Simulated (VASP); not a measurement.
# Si18N24O (a cell with a defect) in VASP: further runs, part 2 of 2

VASP 6.6.1.

## Step 3: Single point, r2SCAN

Contents of POSCAR:

```
Si18N24O
1.0
    7.6633883300      0.0000000000      0.0000000000
   -3.8316941700      6.6366889800      0.0000000000
    0.0000000000      0.0000000000      8.7784169900
Si N O
18 24 1
Direct
    0.2353670100      0.8336773900      0.2521056600
    0.4108360900      0.2382863900      0.0839400700
    0.8290559300      0.6013057800      0.0839756600
    0.1737478300      0.4063622100      0.2498794100
    0.5906423500      0.7678161300      0.2521120500
    0.7664409500      0.1752899300      0.0839475100
    0.2041841200      0.8293714800      0.5838719800
    0.4060852400      0.2427113400      0.4210846900
    0.8415797400      0.6119629100      0.4326642800
    0.1530782300      0.4329930300      0.5839036500
    0.5952213300      0.7758356000      0.5838836800
    0.7643962000      0.1803985900      0.4165447100
    0.2354829500      0.8337225100      0.9156579500
    0.4061578500      0.2427377100      0.7468191100
    0.8416721600      0.6118948200      0.7353541000
    0.1738056800      0.4063871100      0.9178703300
    0.5907057600      0.7677902000      0.9156244000
    0.7644391700      0.1803151900      0.7513638600
    0.3304637300      0.6686263000      0.2485145000
    0.6712681700      0.3393595600      0.0839801400
    0.9717874800      0.6803360900      0.2529627300
    0.3034288500      0.9764587400      0.0838800000
    0.6699842100      0.7041093700      0.0839203900
    0.3339804400      0.3069295900      0.2481958100
    0.0292876700      0.3302111500      0.0838720600
    0.6951536300      0.0304391000      0.2500311300
    0.3405000300      0.6865958300      0.5838364500
    0.6667043100      0.3429902300      0.4150892600
    0.9883433600      0.5692920500      0.5839734000
    0.3049404200      0.9794563200      0.4150671000
    0.6604802100      0.6951105200      0.4162306900
    0.3256147900      0.3134325800      0.5838984800
    0.0277626200      0.3189322500      0.4091287200
    0.7014327600      0.0387251500      0.5838976700
    0.3306061700      0.6686627700      0.9190602800
    0.6668109100      0.3429834400      0.7529777700
    0.9719168400      0.6802279000      0.9150173600
    0.3048261500      0.9794450700      0.7527468300
    0.6606476700      0.6951641500      0.7515740400
    0.3342350800      0.3071221000      0.9196384000
    0.0278185900      0.3186392400      0.7586578400
    0.6950780700      0.0303494700      0.9177872300
   -0.0275753100     -0.1533223000      0.5838874400
```

Contents of INCAR.step1:

```
SYSTEM = Si18N24O
PREC = Accurate ; ENCUT = 580
ISMEAR = -1 ; SIGMA = 0.01
LREAL = Auto ; LASPH = .TRUE.
NELM = 120 ; NELECT = 200.0
NBANDS = 126 ; GGA = PE
ALGO = Normal ; EDIFF = 1E-5
LWAVE = .TRUE. ; LCHARG = .FALSE.
GGA_COMPAT = .FALSE. ; ISYM = -1
```

Contents of INCAR.step2:

```
SYSTEM = Si18N24O
PREC = Accurate ; ENCUT = 580
EDIFF = 1E-6 ; ISMEAR = -1
SIGMA = 0.01 ; LREAL = Auto
LASPH = .TRUE. ; NELM = 120
ALGO = Normal ; ISIF = 2
LWAVE = .FALSE. ; LCHARG = .FALSE.
METAGGA = R2SCAN ; LMIXTAU = .TRUE.
NELECT = 200.0 ; NBANDS = 126
ISTART = 1 ; GGA_COMPAT = .FALSE.
ISYM = -1
```

Contents of KPOINTS:

```
explicit points
1
Reciprocal
  0.25000000   0.25000000   0.25000000 1
```

Potentials or basis: VASP PAW PBE potentials, release 64 (Si, N, O).

The run is started by

```
cat potpaw_PBE.64/Si/POTCAR potpaw_PBE.64/N/POTCAR potpaw_PBE.64/O/POTCAR > POTCAR
cp INCAR.step1 INCAR
mpirun -np 1 vasp_std > vasp.out
cp INCAR.step2 INCAR
mpirun -np 1 vasp_std > vasp.out
```

OUTCAR:

```text
SYSTEM = Si18N24O
   PREC = Accurate
   ENCUT = 580
   EDIFF = 1E-6
   ISMEAR = -1
   LREAL = Auto
   LASPH = .TRUE.
   NELM = 120
   ISIF = 2
   METAGGA = R2SCAN
   NELECT = 200.0
   ISTART = 1
   ISYM = -1

 ion  position               nearest neighbor table
   1  0.235  0.834  0.252-  30 1.73  19 1.75  22 1.75  21 1.76   7 2.92  13 2.95   5 3.01   9 3.06
                             4 3.07   2 3.07   3 3.08   8 3.10
   2  0.411  0.238  0.084-  24 1.74  40 1.74  20 1.74  22 1.75  14 2.96   8 2.96   6 3.00   3 3.02
                             4 3.07  16 3.07   1 3.07  13 3.07
   3  0.829  0.601  0.084-  20 1.75  23 1.75  21 1.76  37 1.76   2 3.02   6 3.05  15 3.06   9 3.06
                             5 3.08  17 3.08   1 3.08  13 3.08
   4  0.174  0.406  0.250-  33 1.70  24 1.74  25 1.74  19 1.75  16 2.91  10 2.95   5 3.01   8 3.04
                             1 3.07   2 3.07   6 3.08  12 3.09
   5  0.591  0.768  0.252-  31 1.72  19 1.74  26 1.76  23 1.76  11 2.91  17 2.95   4 3.01   1 3.01
                             3 3.08   6 3.09  12 3.11
   6  0.766  0.175  0.084-  20 1.74  26 1.75  42 1.75  25 1.75  18 2.92  12 2.92   2 3.00   3 3.05
                             4 3.08  16 3.08   5 3.09  17 3.09
   7  0.204  0.829  0.584-  30 1.80  38 1.80  43 1.85  29 1.85  27 1.85   9 2.76  15 2.76  10 2.86
                             1 2.92  13 2.92   8 3.09  14 3.09
   8  0.406  0.243  0.421-  28 1.75  32 1.75  30 1.76  24 1.77  14 2.86   2 2.96  12 3.01   4 3.04
                             7 3.09   1 3.10   9 3.12
   9  0.842  0.612  0.433-  21 1.80  31 1.80  28 1.82  29 1.87  43 2.05  15 2.66   7 2.76  11 3.05
[... 14 lines left out ...]
                            13 3.07   2 3.07   6 3.08  18 3.09
  17  0.591  0.768  0.916-  39 1.72  35 1.74  42 1.75  23 1.76  11 2.91   5 2.95  16 3.00  13 3.01
                             3 3.08   6 3.09  18 3.10
  18  0.764  0.180  0.751-  36 1.75  34 1.75  41 1.75  42 1.77   6 2.92  12 2.94  10 3.00  14 3.01
                            15 3.06  11 3.07  16 3.09  17 3.10
  19  0.330  0.669  0.249-   5 1.74   1 1.75   4 1.75
  20  0.671  0.339  0.084-   6 1.74   2 1.74   3 1.75
  21  0.972  0.680  0.253-   1 1.76   3 1.76   9 1.80
  22  0.303  0.976  0.084-   2 1.75  13 1.75   1 1.75
  23  0.670  0.704  0.084-   3 1.75   5 1.76  17 1.76
  24  0.334  0.307  0.248-   2 1.74   4 1.74   8 1.77
  25  0.029  0.330  0.084-   4 1.74  16 1.74   6 1.75
  26  0.695  0.030  0.250-   6 1.75   5 1.76  12 1.77
  27  0.341  0.687  0.584-  11 1.72  10 1.75   7 1.85
  28  0.667  0.343  0.415-  12 1.75   8 1.75   9 1.82
  29  0.988  0.569  0.584-   7 1.85  15 1.87   9 1.87  10 2.00
  30  0.305  0.979  0.415-   1 1.73   8 1.76   7 1.80
  31  0.660  0.695  0.416-   5 1.72  11 1.76   9 1.80
  32  0.326  0.313  0.584-   8 1.75  14 1.75  10 1.95
  33  0.028  0.319  0.409-   4 1.70  12 1.75  10 1.79
  34  0.701  0.039  0.584-  12 1.75  18 1.75  11 1.76
  35  0.331  0.669  0.919-  17 1.74  13 1.75  16 1.75
  36  0.667  0.343  0.753-  18 1.75  14 1.75  15 1.82
  37  0.972  0.680  0.915-  13 1.76   3 1.76  15 1.80
  38  0.305  0.979  0.753-  13 1.73  14 1.76   7 1.80
  39  0.661  0.695  0.752-  17 1.72  11 1.76  15 1.80
  40  0.334  0.307  0.920-   2 1.74  16 1.74  14 1.77
  41  0.028  0.319  0.759-  16 1.70  18 1.75  10 1.79
  42  0.695  0.030  0.918-   6 1.75  17 1.75  18 1.77
  43  0.972  0.847  0.584-   7 1.85   9 2.05  15 2.05

IMPORTANT INFORMATION: All symmetrisations will be switched off!
NOSYMM: (Re-)initialisation of all symmetry stuff for point group C_1.

----------------------------------------------------------------------------------------

                                     Primitive cell

  volume of cell :     446.4661

  direct lattice vectors                    reciprocal lattice vectors
     7.663388330  0.000000000  0.000000000     0.130490582  0.075338772  0.000000000
    -3.831694170  6.636688980  0.000000000     0.000000000  0.150677545  0.000000000
     0.000000000  0.000000000  8.778416990     0.000000000  0.000000000  0.113915755

[... 112 lines left out ...]
   NGXF,Y,Z  is equivalent  to a cutoff of  26.03, 26.03, 26.51 a.u.
 SYSTEM =  Si18N24O
   PREC   = accura    normal or accurate (medium, high low for compatibility)
   ISTART =      1    job   : 0-new  1-cont  2-samecut
   ICHARG =      0    charge: 1-file 2-atom 10-const
   ISPIN  =      1    spin polarized calculation?
   LNONCOLLINEAR =      F non collinear calculations
   LSORBIT =      F    spin-orbit coupling
   LASPH  =      T    aspherical Exc in radial PAW
   ENCUT  =  580.0 eV  42.63 Ry    6.53 a.u.  15.05 15.05 17.24*2*pi/ulx,y,z
   NELM   =    120;   NELMIN=  2; NELMDL=  0     # of ELM steps
   EDIFF  = 0.1E-05   stopping-criterion for ELM
   LREAL  =      T    real-space projection
   EDIFFG = 0.1E-04   stopping-criterion for IOM
   NSW    =      0    number of steps for IOM
   IBRION =     -1    ionic relax: 0-MD 1-quasi-New 2-CG
   NFREE  =      0    steps in history (QN), initial steepest desc. (CG)
   ISIF   =      2    stress and relaxation
   ISYM   =     -1    0-nonsym 1-usesym 2-fastsym
   POTIM  = 0.5000    time-step for ionic-motion
   TEBEG  =    0.0;   TEEND  =   0.0 temperature during run
   PSTRESS=    0.0 pullay stress
   NELECT =     200.0000    total number of electrons
   NUPDOWN=      -1.0000    fix difference up-down
   EMIN   =  10.00;   EMAX   =-10.00  energy-range for DOS
   EFERMI =   0.00;   METHOD = LEGACY
   ISMEAR =    -1;   SIGMA  =   0.01  broadening in eV -4-tet -1-fermi 0-gaus
   EFERMI_NEDOS =   21; number of points for ismear=-14 and -15
   IALGO  =     38    algorithm
   IMIX   =      4    mixing-type and parameters
     AMIX     =   0.40;   BMIX     =  1.00
     AMIX_MAG =   1.60;   BMIX_MAG =  1.00
  volume/ion in A,a.u.               =      10.38        70.07
  Fermi-wavevector in a.u.,A,eV,Ry     =   1.252628  2.367123 21.348575  1.569076
  Thomas-Fermi vector in A             =   2.386519
   LORBIT       =      0    0 simple, 1 ext, 2 COOP (PROOUT), +10 PAW based schemes
   METAGGA = R2SCAN    functional components
   LHFCALC =     F    Hartree Fock is set to
   AEXX    =    0.0000 exact exchange contribution
   IVDW    =     0    specifies the selected vdW correction
   LEPSILON=     F    determine dielectric tensor
   LRPA    =     F    only Hartree local field effects (RPA)
 non-spin polarized calculation
  energy-cutoff  :      580.00
  volume of cell :      446.47
 maximum number of plane-waves:     14173
 NGX is ok and might be reduce to    60
   NGX = 31   NGY = 31   NGZ = 35

 number of electron     200.0000004 magnetization

 Free energy of the ion-electron system (eV)
  ---------------------------------------------------
  ext. energy  EPLUGINS =         0.00000000
  ---------------------------------------------------
  free energy    TOTEN  =      -420.28106891 eV

  energy without entropy =     -420.28106890  energy(sigma->0) =     -420.28106891

 E-fermi :   6.9406     XC(G=0): -11.4880

 val. band max:        6.6784083108   @ k =   0.2500   0.2500   0.2500
 cond. band min:      11.1048202886   @ k =   0.2500   0.2500   0.2500
 fundamental gap:      4.4264119778
 Fermi energy:         6.9405561921

 k-point     1 :       0.2500    0.2500    0.2500
  band No.  band energies     occupation
      1     -13.1199      2.00000
      2     -12.0230      2.00000
      3     -11.6541      2.00000
      4     -11.4121      2.00000
      5     -11.2487      2.00000
      6     -11.0054      2.00000
[... 104 lines left out ...]
    111      12.8939      0.00000
    112      12.9646      0.00000
 [bands above 112 left out]

------------------------ aborting loop because EDIFF is reached ----------------------------------------

  FORCE on cell =-STRESS in cart. coord.  units (eV):
  Direction    XX          YY          ZZ          XY          YZ          ZX
  --------------------------------------------------------------------------------------
  -------------------------------------------------------------------------------------
  Total        6.5413765      1.6446048      1.4390785      5.6596626     -0.0406604     -0.1116137
  in kB       23.4742227      5.9017883      5.1642418     20.3101261     -0.1459131     -0.4005340
  external PRESSURE =      11.5134176 kB  Pullay stress =       0.0000000 kB

 VOLUME and BASIS-vectors are now :
 -----------------------------------------------------------------------------
  energy-cutoff  :      580.00
  volume of cell :      446.47
      direct lattice vectors                 reciprocal lattice vectors
     7.663388330  0.000000000  0.000000000     0.130490582  0.075338772  0.000000000
    -3.831694170  6.636688980  0.000000000     0.000000000  0.150677545  0.000000000
     0.000000000  0.000000000  8.778416990     0.000000000  0.000000000  0.113915755

 POSITION                                       TOTAL-FORCE (eV/Angst)
 -----------------------------------------------------------------------------------
     -1.39069      5.53286      2.21309        -0.038292     -0.020709      0.002591
      2.23536      1.58143      0.73686        -0.004877     -0.030097      0.000269
      4.04936      3.99068      0.73717        -0.085996     -0.006253     -0.000385
     -0.22556      2.69690      2.19355         0.038021     -0.055733      0.031015
      1.58429      5.09576      2.21314         0.001168      0.038556      0.019845
      5.20188      1.16334      0.73693         0.040573      0.038100     -0.002811
[... 35 lines left out ...]
      5.21036      0.20142      8.05672        -0.012741      0.047893      0.019558
      4.20786      5.61914      5.12561         0.256197     -0.254730     -0.001282
 -----------------------------------------------------------------------------------
    total drift:                                0.001093     -0.009828      0.000685

  FREE ENERGIE OF THE ION-ELECTRON SYSTEM (eV)
  ---------------------------------------------------
  free  energy   TOTEN  =      -420.2810689050 eV

  energy  without entropy=     -420.2810689050  energy(sigma->0) =     -420.28106891
```

Run time: 5.2 min. Hardware: 1 thread of AMD EPYC 9R45 (Zen 5), shared host; peak memory 0.6 GiB.

What came out:

| Property | Result |
| --- | --- |
| Free energy | -420.2811 eV |
| Largest force | 0.402 eV/Å |

Forces on the atoms (eV/Å):
```
Si  -0.038 -0.021  0.003
Si  -0.005 -0.030  0.000
Si  -0.086 -0.006  0.000
Si   0.038 -0.056  0.031
Si   0.001  0.039  0.020
Si   0.041  0.038 -0.003
Si  -0.014  0.029  0.001
Si   0.007 -0.043 -0.038
Si  -0.051 -0.048 -0.103
Si  -0.012  0.011 -0.003
Si  -0.108  0.023  0.000
Si   0.083  0.010  0.006
Si  -0.033 -0.023 -0.001
Si   0.006 -0.041  0.040
Si  -0.050 -0.050  0.102
Si   0.039 -0.053 -0.030
Si   0.000  0.038 -0.022
Si   0.083  0.009 -0.005
N    0.006  0.010  0.011
N   -0.005 -0.021  0.000
N    0.029  0.013 -0.004
N    0.012 -0.038  0.001
N   -0.043  0.008 -0.001
N    0.018 -0.013 -0.016
N    0.035  0.028  0.000
N   -0.013  0.047 -0.018
N    0.063 -0.074  0.002
N    0.002 -0.078  0.034
N   -0.213  0.341  0.001
N   -0.046 -0.070 -0.027
N   -0.048  0.097  0.027
N    0.196 -0.086  0.001
N   -0.036  0.103 -0.031
N   -0.020  0.051  0.001
N    0.003  0.008 -0.008
N    0.002 -0.078 -0.040
N    0.027  0.014  0.003
N   -0.045 -0.069  0.026
N   -0.048  0.097 -0.028
N    0.016 -0.014  0.017
N   -0.038  0.106  0.030
N   -0.013  0.048  0.020
O    0.256 -0.255 -0.001
```

Caveat: the cell carries a net charge on a neutralising background, which shifts energy and pressure; the cell is charged against a uniform background, so pressure and absolute levels hang on convention; the PAW data sets were made with another functional, which shifts forces and pressure a little.
